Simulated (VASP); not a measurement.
# NbP in VASP: further runs, part 2 of 3

VASP 6.6.1. Earlier steps stand in the parts before.

### 3 Single point, PBE

INCAR reads:

```
SYSTEM = NbP
PREC     = Accurate       ! precision mode
ENCUT    = 400            ! plane-wave cutoff, eV
EDIFF    = 1E-6           ! SCF threshold, eV
ISMEAR   = -1             ! smearing method
SIGMA    = 0.0827         ! smearing width, eV
LREAL    = .False.        ! projectors in reciprocal space
LASPH    = .True.         ! aspherical terms in the spheres
NELM     = 120            ! most SCF steps
ALGO     = Normal         ! electronic algorithm
ISIF     = 2              ! what is computed and relaxed
LWAVE    = .False.        ! write WAVECAR
LCHARG   = .False.        ! write CHGCAR
GGA      = PE             ! functional
ISYM     = 0            
NBANDS   = 116            ! bands
GGA_COMPAT= .False.
```

KPOINTS reads:

```
Automatic mesh
0
Gamma
  1 1 1
  0.25 0.25 0.25
```

POSCAR reads:

```
NbP
1.0
    7.0993410000      0.0072470000      0.0970110000
    0.0072470000      7.2553080000      0.1316980000
    0.0970110000      0.1316980000      7.1123290000
Nb P
11 11
Direct
    0.1046531445      0.6944960083      0.3728920243
    0.4746738999      0.1335240364      0.6295314182
    0.0354352414      0.8124425825      0.8392385010
    0.4946161127      0.6744277222      0.1631358749
    0.4367074980      0.5452348300      0.5795346689
    0.8466253178      0.2725454719      0.4843062431
    0.7434981058      0.8633995269      0.5247792269
    0.6294332218      0.0909193643      0.0986385972
    0.8724650792      0.4645343837      0.0838297892
    0.0308845155      0.0818757162      0.1654136070
    0.1222515018      0.2691490363      0.8068299245
    0.5846072995      0.3513952783      0.3033559901
    0.3211250858      1.0362130782      0.9348947643
    0.8551283793      0.5636218009      0.7136867933
    0.1069449109      0.9836657224      0.5468965734
    0.4163440073      0.9000045329      0.4053415210
    0.8281237649      0.8001118034      0.1722958487
    0.1847067943      0.3475608305      0.4730258320
    0.4203752734      0.7755018142      0.8283650737
    0.4682371818      0.3977285390      0.9348861378
    0.8270583416      0.0791386138      0.7914493053
    0.1979947938      0.4666565347      0.1106944849
```

Potentials or basis: VASP PAW PBE potentials, release 64 (Nb_sv, P).

Run with:

```
$ cat potpaw_PBE.64/Nb_sv/POTCAR potpaw_PBE.64/P/POTCAR > POTCAR
$ mpirun -np 1 vasp_std > vasp.out
```

OUTCAR:

```text
SYSTEM = NbP
   PREC = Accurate
   ENCUT = 400
   EDIFF = 1E-6
   ISMEAR = -1
   LREAL = .False.
   LASPH = .True.
   NELM = 120
   ISIF = 2
   GGA = PE
   ISYM = 0

 ion  position               nearest neighbor table
   1  0.105  0.694  0.373-  15 2.48  17 2.56  22 2.61  18 2.66  16 2.69   5 2.99   7 3.03
   2  0.475  0.134  0.630-  16 2.41  13 2.48  21 2.80  18 2.81   7 2.84  12 2.85  15 2.91  19 2.93
                            20 2.95  11 2.95   6 2.97   5 3.01
   3  0.035  0.812  0.839-  15 2.43  14 2.43  21 2.45  13 2.72  19 2.74  17 2.75
   4  0.495  0.674  0.163-  16 2.47  19 2.54  17 2.54  12 2.60  22 2.64  20 2.64
   5  0.437  0.545  0.580-  18 2.45  19 2.48  12 2.65  20 2.72  16 2.82   1 2.99   2 3.01
   6  0.847  0.273  0.484-  12 2.35  18 2.46  21 2.55  14 2.72  15 2.82  10 2.97   2 2.97
   7  0.743  0.863  0.525-  16 2.51  21 2.59  17 2.62  14 2.65  15 2.74   2 2.84   1 3.03
   8  0.629  0.091  0.099-  12 2.44  13 2.55  21 2.57  17 2.58  20 2.74  10 2.90  16 2.93
   9  0.872  0.465  0.084-  22 2.32  17 2.55  12 2.65  14 2.71  11 3.01  10 3.04
  10  0.031  0.082  0.165-  17 2.50  13 2.63  15 2.85   8 2.90  11 2.90   6 2.97   9 3.04
  11  0.122  0.269  0.807-  13 2.37  18 2.45  21 2.52  22 2.70  20 2.82  15 2.83  10 2.90  14 2.92
                             2 2.95   9 3.01
  12  0.585  0.351  0.303-   6 2.35   8 2.44   4 2.60   5 2.65   9 2.65  20 2.78   2 2.85
  13  0.321  0.036  0.935-  19 2.17  11 2.37   2 2.48   8 2.55  10 2.63   3 2.72  20 2.83
  14  0.855  0.564  0.714-   3 2.43   7 2.65   9 2.71   6 2.72  11 2.92
  15  0.107  0.984  0.547-   3 2.43  16 2.48   1 2.48  21 2.71  18 2.73   7 2.74   6 2.82  11 2.83
                            10 2.85   2 2.91
  16  0.416  0.900  0.405-   2 2.41   4 2.47  15 2.48   7 2.51   1 2.69   5 2.82   8 2.93
  17  0.828  0.800  0.172-  10 2.50   4 2.54   9 2.55   1 2.56   8 2.58   7 2.62   3 2.75
  18  0.185  0.348  0.473-   5 2.45  11 2.45   6 2.46   1 2.66  22 2.69  15 2.73   2 2.81
  19  0.420  0.776  0.828-  13 2.17   5 2.48   4 2.54   3 2.74  20 2.84   2 2.93
  20  0.468  0.398  0.935-  22 2.33   4 2.64   5 2.72   8 2.74  12 2.78  11 2.82  13 2.83  19 2.84
                             2 2.95
  21  0.827  0.079  0.791-   3 2.45  11 2.52   6 2.55   8 2.57   7 2.59  15 2.71   2 2.80
  22  0.198  0.467  0.111-   9 2.32  20 2.33   1 2.61   4 2.64  18 2.69  11 2.70

IMPORTANT INFORMATION: All symmetrisations will be switched off!
NOSYMM: (Re-)initialisation of all symmetry stuff for point group C_1.

----------------------------------------------------------------------------------------

                                     Primitive cell

  volume of cell :     366.1496

  direct lattice vectors                    reciprocal lattice vectors
     7.099341000  0.007247000  0.097011000     0.140884485 -0.000105877 -0.001919681
     0.007247000  7.255308000  0.131698000    -0.000105877  0.137876546 -0.002551597
     0.097011000  0.131698000  7.112329000    -0.001919681 -0.002551597  0.140674352

  length of vectors
     7.100007485  7.256506808  7.114209675     0.140897602  0.137900195  0.140710586

  position of ions in fractional coordinates (direct lattice)
     0.104653144  0.694496008  0.372892024
     0.474673900  0.133524036  0.629531418
     0.035435241  0.812442582  0.839238501
     0.494616113  0.674427722  0.163135875
     0.436707498  0.545234830  0.579534669
     0.846625318  0.272545472  0.484306243
[... 14 lines left out ...]
     0.827058342  0.079138614  0.791449305
     0.197994794  0.466656535  0.110694485

  ion indices of the primitive-cell ions
   primitive index   ion index
                 1           1
                 2           2
                 3           3
                 4           4
                 5           5
                 6           6
[... 14 lines left out ...]
                21          21
                22          22

----------------------------------------------------------------------------------------

 KPOINTS: Automatic mesh

Automatic generation of k-mesh.
 Grid dimensions read from file:
 generate k-points for:    1    1    1

 Generating k-lattice:

  Cartesian coordinates                     Fractional coordinates (reciprocal lattice)
     0.140884485 -0.000105877 -0.001919681     1.000000000 -0.000000000 -0.000000000
    -0.000105877  0.137876546 -0.002551597    -0.000000000  1.000000000 -0.000000000
    -0.001919681 -0.002551597  0.140674352     0.000000000 -0.000000000  1.000000000

  Length of vectors
     0.140897602  0.137900195  0.140710586

  Shift w.r.t. Gamma in fractional coordinates (k-lattice)
     0.250000000  0.250000000  0.250000000

 Subroutine IBZKPT returns following result:
 ===========================================

 Found      1 irreducible k-points:

 Following reciprocal coordinates:
            Coordinates               Weight
  0.250000  0.250000  0.250000      2.000000
   k-points           NKPTS =      1   k-points in BZ     NKDIM =      1   number of bands    NBANDS=    116
   number of dos      NEDOS =    301   number of ions     NIONS =     22
   total plane-waves  NPLWV = 110592
   dimension x,y,z NGX =    48 NGY =   48 NGZ =   48
   dimension x,y,z NGXF=    96 NGYF=   96 NGZF=   96
   ions per type =              11  11
   NGX,Y,Z   is equivalent  to a cutoff of  11.24, 11.00, 11.22 a.u.
   NGXF,Y,Z  is equivalent  to a cutoff of  22.48, 21.99, 22.43 a.u.
 SYSTEM =  NbP
   PREC   = accura    normal or accurate (medium, high low for compatibility)
   ISTART =      0    job   : 0-new  1-cont  2-samecut
   ICHARG =      2    charge: 1-file 2-atom 10-const
   ISPIN  =      1    spin polarized calculation?
   LNONCOLLINEAR =      F non collinear calculations
   LSORBIT =      F    spin-orbit coupling
   LASPH  =      T    aspherical Exc in radial PAW
   ENCUT  =  400.0 eV  29.40 Ry    5.42 a.u.  11.58 11.83 11.60*2*pi/ulx,y,z
   NELM   =    120;   NELMIN=  2; NELMDL= -5     # of ELM steps
   EDIFF  = 0.1E-05   stopping-criterion for ELM
   LREAL  =      F    real-space projection
   EDIFFG = 0.1E-04   stopping-criterion for IOM
   NSW    =      0    number of steps for IOM
   IBRION =     -1    ionic relax: 0-MD 1-quasi-New 2-CG
   NFREE  =      0    steps in history (QN), initial steepest desc. (CG)
   ISIF   =      2    stress and relaxation
   ISYM   =      0    0-nonsym 1-usesym 2-fastsym
   POTIM  = 0.5000    time-step for ionic-motion
   TEBEG  =    0.0;   TEEND  =   0.0 temperature during run
   PSTRESS=    0.0 pullay stress
   NELECT =     198.0000    total number of electrons
   NUPDOWN=      -1.0000    fix difference up-down
   EMIN   =  10.00;   EMAX   =-10.00  energy-range for DOS
   EFERMI =   0.00;   METHOD = LEGACY
   ISMEAR =    -1;   SIGMA  =   0.08  broadening in eV -4-tet -1-fermi 0-gaus
   EFERMI_NEDOS =   21; number of points for ismear=-14 and -15
   IALGO  =     38    algorithm
   IMIX   =      4    mixing-type and parameters
     AMIX     =   0.40;   BMIX     =  1.00
     AMIX_MAG =   1.60;   BMIX_MAG =  1.00
  volume/ion in A,a.u.               =      16.64       112.31
  Fermi-wavevector in a.u.,A,eV,Ry     =   1.333758  2.520437 24.203547  1.778911
  Thomas-Fermi vector in A             =   2.462592
   LORBIT       =      0    0 simple, 1 ext, 2 COOP (PROOUT), +10 PAW based schemes
   GGA     = PE    functional components
   LHFCALC =     F    Hartree Fock is set to
   AEXX    =    0.0000 exact exchange contribution
   IVDW    =     0    specifies the selected vdW correction
   LEPSILON=     F    determine dielectric tensor
   LRPA    =     F    only Hartree local field effects (RPA)
 non-spin polarized calculation
  energy-cutoff  :      400.00
  volume of cell :      366.15
 maximum number of plane-waves:      6647
 NGX is ok and might be reduce to    48

 number of electron     197.9999997 magnetization

 Free energy of the ion-electron system (eV)
  ---------------------------------------------------
  ext. energy  EPLUGINS =         0.00000000
  ---------------------------------------------------
  free energy    TOTEN  =      -180.72359434 eV

  energy without entropy =     -180.38639193  energy(sigma->0) =     -180.55499313

 E-fermi :  10.5195     XC(G=0): -11.7805

 val. band max:       10.4180020866   @ k =   0.2500   0.2500   0.2500
 cond. band min:      10.6075922627   @ k =   0.2500   0.2500   0.2500
 fundamental gap:      0.1895901761
 Fermi energy:        10.5195388752

 k-point     1 :       0.2500    0.2500    0.2500
  band No.  band energies     occupation
      1     -44.7323      2.00000
      2     -44.7166      2.00000
      3     -44.6896      2.00000
      4     -44.5942      2.00000
      5     -44.5894      2.00000
      6     -44.5474      2.00000
[... 103 lines left out ...]
    110      11.7832      0.00000
    111      11.9835      0.00000
 [bands above 111 left out]

------------------------ aborting loop because EDIFF is reached ----------------------------------------

  FORCE on cell =-STRESS in cart. coord.  units (eV):
  Direction    XX          YY          ZZ          XY          YZ          ZX
  --------------------------------------------------------------------------------------
  -------------------------------------------------------------------------------------
  Total        2.9817651     -3.9709619     -5.2832615     -2.0261744      4.7357644     -1.9888821
  in kB       13.0474451    -17.3759185    -23.1182079     -8.8660237     20.7224998     -8.7028419
  external PRESSURE =      -9.1488938 kB  Pullay stress =       0.0000000 kB

 VOLUME and BASIS-vectors are now :
 -----------------------------------------------------------------------------
  energy-cutoff  :      400.00
  volume of cell :      366.15
      direct lattice vectors                 reciprocal lattice vectors
     7.099341000  0.007247000  0.097011000     0.140884485 -0.000105877 -0.001919681
     0.007247000  7.255308000  0.131698000    -0.000105877  0.137876546 -0.002551597
     0.097011000  0.131698000  7.112329000    -0.001919681 -0.002551597  0.140674352

 POSITION                                       TOTAL-FORCE (eV/Angst)
 -----------------------------------------------------------------------------------
      0.78418      5.08865      2.75375         0.459074     -1.265687     -0.464369
      3.43191      1.05511      4.54107         0.801346      1.215810      0.501201
      0.33887      6.00530      6.07938         1.505105     -0.973300      1.478197
      3.53216      4.91825      1.29708        -0.334295      0.047859     -0.071564
      3.16051      4.03534      4.23601         0.339509      0.209464      1.053875
      6.05944      2.04732      3.56257         1.424036      0.168453      0.629370
[... 14 lines left out ...]
      5.94892      0.68440      5.71970        -1.455443      0.697281      0.291699
      1.41975      3.40175      0.86796         0.762065     -0.467667     -0.174386
 -----------------------------------------------------------------------------------
    total drift:                               -0.000509      0.000950     -0.000224

  FREE ENERGIE OF THE ION-ELECTRON SYSTEM (eV)
  ---------------------------------------------------
  free  energy   TOTEN  =      -180.7235943402 eV

  energy  without entropy=     -180.3863919257  energy(sigma->0) =     -180.55499313
```

It took 3 min on 1 thread of Intel Xeon 8481C, shared host; peak memory 0.31 GiB.

Results:

```yaml
Free_energy: -180.7236 eV
Pressure: -0.9 GPa
Largest_force: 2.420 eV/Å
```

Forces in eV/Å, atoms in the order of the input:
```
Nb   0.459 -1.266 -0.464
Nb   0.801  1.216  0.501
Nb   1.505 -0.973  1.478
Nb  -0.334  0.048 -0.072
Nb   0.340  0.209  1.054
Nb   1.424  0.168  0.629
Nb   0.175 -1.683 -0.481
Nb  -0.615  0.235  1.191
Nb  -1.725  0.442 -0.801
Nb   0.404 -0.149  0.945
Nb  -0.855  2.072 -0.329
P   -0.837  1.451 -0.501
P   -0.356 -0.428  1.833
P   -0.540 -0.738 -0.652
P   -0.694  1.952 -1.251
P   -0.287 -1.598 -0.884
P    0.416 -0.460 -0.088
P    0.245  0.244 -0.910
P    0.475 -0.477 -0.292
P    0.692 -0.496 -1.023
P   -1.455  0.697  0.292
P    0.762 -0.468 -0.174
```

Stress tensor (GPa, compression positive):
```
 1.30 -0.89 -0.87
-0.89 -1.74  2.07
-0.87  2.07 -2.31
```

Levels at points of the mesh, in eV from the Fermi level:
```csv
k point,band 97,band 98,band 99,band 100,band 101,band 102
"(0.25, 0.25, 0.25)",-0.25,-0.19,-0.10,0.09,0.18,0.37
```

Caveat: the k points lie up to 0.89 Å⁻¹ apart, too coarse for converged energies, forces and pressures; the atoms stand as in a frame of molecular dynamics.

(Continued in part 3 of 3.)
